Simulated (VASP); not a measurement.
HfSi2B4:

```
Hf Si B
1.0
     4.17671    0.00000    0.00000
    -2.08835    3.61713    0.00000
     0.00000    0.00000    6.16958
Hf Si B
1 2 4
Cartesian
  0.0000 0.0000 0.0000
  0.0000 0.0000 4.3985
  0.0000 0.0000 1.7711
  2.0884 0.0000 3.0848
  -1.0442 1.8086 3.0848
  1.0442 1.8086 3.0848
  0.0000 0.0000 3.0848
```

The cell was generated, and may not be a known phase.

- Program: VASP 6.6.1
- Task: relaxation of cell and atoms
- Functional: PBE
- Potentials or basis: VASP PAW PBE potentials, release 64 (Hf_pv, Si, B)
- Cutoff: 500 eV
- k mesh: 5 × 5 × 3
- Occupations: gaussian, width 0.2 eV
- Spin: no spin polarisation

At the start: pressure 91.9 GPa; volume 13.32 Å³/atom.

Question: Where does the relaxation end?

Answer: Over 23 steps the energy falls by 4837.4 meV/atom and the volume is 14.39 Å³/atom (+8.1 %); space group P6/mmm (No. 191, to 0.1 Å) before and after.

The path:
```tsv
step	energy change (eV)	largest force (eV/Å)	pressure (GPa)	volume (Å³)
1	0.0000	16.9868	91.86	93.21
2	-24.8370	5.9592	-11.20	180.41
3	-24.9367	6.1260	-10.81	179.06
4	-25.0250	6.3043	-10.39	177.63
5	-28.7736	0.5836	-10.06	142.86
6	-29.0870	1.2063	-13.00	150.16
7	-30.6415	3.4634	17.28	107.05
8	-30.9189	2.7328	5.66	117.90
9	-32.2918	3.2073	1.99	116.19
10	-32.4127	3.4102	0.93	115.19
11	-33.2717	0.6719	-6.06	115.80
12	-33.3164	0.2786	-7.26	115.94
13	-33.2989	0.3040	-9.25	116.21
14	-33.3244	0.0190	-8.11	116.04
15	-33.7002	0.0209	-0.17	103.94
16	-33.7024	0.0329	0.59	103.11
17	-33.8143	0.2919	1.95	100.38
18	-33.8200	0.3913	2.53	99.57
19	-33.8476	0.2336	-0.97	102.15
20	-33.8481	0.2492	-0.57	101.84
21	-33.8549	0.1162	-0.47	101.61
22	-33.8570	0.0020	-0.36	101.40
23	-33.8617	0.0332	0.21	100.72
```

Final structure:
```yaml
crystal:
  lattice:
    - [3.36372, 0.00000, 0.00000]
    - [-1.68186, 2.91307, 0.00000]
    - [0.00000, 0.00000, 10.27874]
  atoms:
    - { symbol: Hf, position: [0.00000, 0.00000, 0.00000] }
    - { symbol: Si, position: [0.00000, 0.00000, 0.74853] }
    - { symbol: Si, position: [0.00000, 0.00000, 0.25147] }
    - { symbol: B, position: [0.50000, 0.00000, 0.50000] }
    - { symbol: B, position: [0.00000, 0.50000, 0.50000] }
    - { symbol: B, position: [0.50000, 0.50000, 0.50000] }
    - { symbol: B, position: [0.00000, 0.00000, 0.50000] }
```

Caveat: a cell axis changed by over 15 % at a fixed basis, so the end point is rough; the relaxation stopped at a loose force limit of 0.08 eV/Å, so its end isn't a converged minimum.

The PBE cell relaxation behind this (7 atoms in its input) needed 8.8 min of wall time on one MPI rank of Intel Xeon 8481C. Command: `mpirun -np 1 vasp_std > vasp.out`. The host was shared with other jobs, which can slow a run.
